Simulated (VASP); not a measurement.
Write the native input for VASP 6.6.1 that does the following.

- Task: single point
- Functional: LDA
- Potentials or basis: VASP PAW LDA potentials, release 64 (Co)
- Cutoff: 600 eV
- k mesh: 11 × 11 × 11
- Occupations: fermi-dirac, width 0.05 eV
- Spin: non-collinear spin, typed start, spin-orbit coupling
- Starting moments: [[0.0, 0.0, 1.7], [0.0, 0.0, 1.7]] μB
- Dipole correction: no
- Further INCAR settings: ALGO = Normal; EDIFF = 1e-06; NBANDS = 30

The structure of Co lies in POSCAR:

```
Co
1.0
    0.0000000000      2.3949781306      2.3949781306
    2.3949781306      0.0000000000      2.3949781306
    2.3949781306      2.3949781306      0.0000000000
Co
2
Direct
    0.1250000000      0.1250000000      0.1250000000
    0.8750000000      0.8750000000      0.8750000000
```

This isn't the form of Co at room conditions, which is hcp.

The input as run:

INCAR

```
PREC     = Accurate       # precision mode
ENCUT    = 600            # plane-wave cutoff, eV
EDIFF    = 1E-6           # SCF threshold, eV
ISMEAR   = -1             # smearing method
SIGMA    = 0.05           # smearing width, eV
LREAL    = F              # projectors in reciprocal space
LASPH    = T              # aspherical terms in the spheres
NELM     = 200            # most SCF steps
ALGO     = Normal         # electronic algorithm
ISIF     = 2              # what is computed and relaxed
LWAVE    = F              # write WAVECAR
LCHARG   = F              # write CHGCAR
MAGMOM   = 0 0 1.7 0 0 1.7 # initial moments
LORBIT   = 11             # projections on sites
LSORBIT  = T              # spin-orbit coupling
GGA_COMPAT= F            
LORBMOM  = T            
LMAXMIX  = 4              # l up to which the mixer works
GGA      = CA             # functional
NBANDS   = 30             # bands
```

KPOINTS

```
Automatic mesh
0
Gamma
  11 11 11
```

Potentials or basis: VASP PAW LDA potentials, release 64 (Co).

Run with:

```console
$ cat potpaw_LDA.64/Co/POTCAR > POTCAR
$ mpirun -np 1 vasp_ncl > vasp.out
```

It gave:

```yaml
Pressure: -1.8 GPa
Net_moment: 0.07 μB per cell
Valence_electrons_inside_the_program's_atomic_spheres: Co 8.47
```

Wall time 11 min on 1 thread of AMD EPYC 9755 128-Core Processor, with other jobs on the host, peak memory 0.35 GiB.
